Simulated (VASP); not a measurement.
Here is a VASP 6.6.1 calculation.

Contents of POSCAR:

```
BN
1.0
    2.5040000000      0.0000000000      0.0000000000
   -1.2520000000      2.1685276111      0.0000000000
    0.0000000000      0.0000000000     15.0000000000
B N
1 1
Direct
    0.3333333333      0.6666666667      0.5000000000
    0.6666666667      0.3333333333      0.5000000000
```

INCAR.step1

```
  PREC = Accurate
  ENCUT = 500
  EDIFF = 1E-8
  ISMEAR = 0
  SIGMA = 0.01
  LREAL = F
  LASPH = T
  NELM = 60
  ALGO = Normal
  LWAVE = T
  LCHARG = F
  GGA = PE
```

The input INCAR.step2:

```
  PREC = Accurate
  ENCUT = 500
  EDIFF = 1E-8
  ISMEAR = 0
  SIGMA = 0.01
  LREAL = F
  LASPH = T
  NELM = 1
  ALGO = Exact
  LWAVE = T
  LCHARG = F
  GGA = PE
  NBANDS = 34
  LOPTICS = T
  ISTART = 1
```

Contents of INCAR.step3:

```
  PREC = Accurate
  ENCUT = 500
  EDIFF = 1E-8
  ISMEAR = 0
  SIGMA = 0.01
  LREAL = F
  LASPH = T
  ALGO = EVGW0
  LWAVE = F
  LCHARG = F
  GGA = PE
  NELMGW = 1
  NBANDS = 34
  ENCUTGW = 60.0
  NOMEGA = 48
  PRECFOCK = Fast
  ISTART = 1
  NBANDSGW = 12
```

File KPOINTS:

```
regular mesh
0
Gamma
  6 6 1
```

Potentials or basis: VASP PAW PBE potentials, release 64 (B_GW, N_GW).

The run is started by

```bash
$ cat potpaw_PBE.64/B_GW/POTCAR potpaw_PBE.64/N_GW/POTCAR > POTCAR
$ cp INCAR.step1 INCAR
$ mpirun -np 1 vasp_std > vasp.out
$ cp INCAR.step2 INCAR
$ mpirun -np 1 vasp_std > vasp.out
$ cp INCAR.step3 INCAR
$ mpirun -np 1 vasp_std > vasp.out
```

Question: What does it give for the quasiparticle gap?

Answer: 6.09 eV.

Question: Predict the least direct quasiparticle gap.

Answer: 7.55 eV.

Question: What does it give for the least direct gap of the starting levels on the mesh?

Answer: 4.70 eV.

Question: Estimate the band gap of the starting levels on the mesh.

Answer: 4.68 eV.

Caveat: the k points lie up to 0.48 Å⁻¹ apart; bands, screening cutoff and mesh are small and nothing is extrapolated, so the quasiparticle values aren't converged.

Cost: the VASP run behind this (2 atoms in its input) took 2.9 min of wall time on one MPI rank of Intel Xeon 6975P-C (Granite Rapids). The host was shared with other jobs.
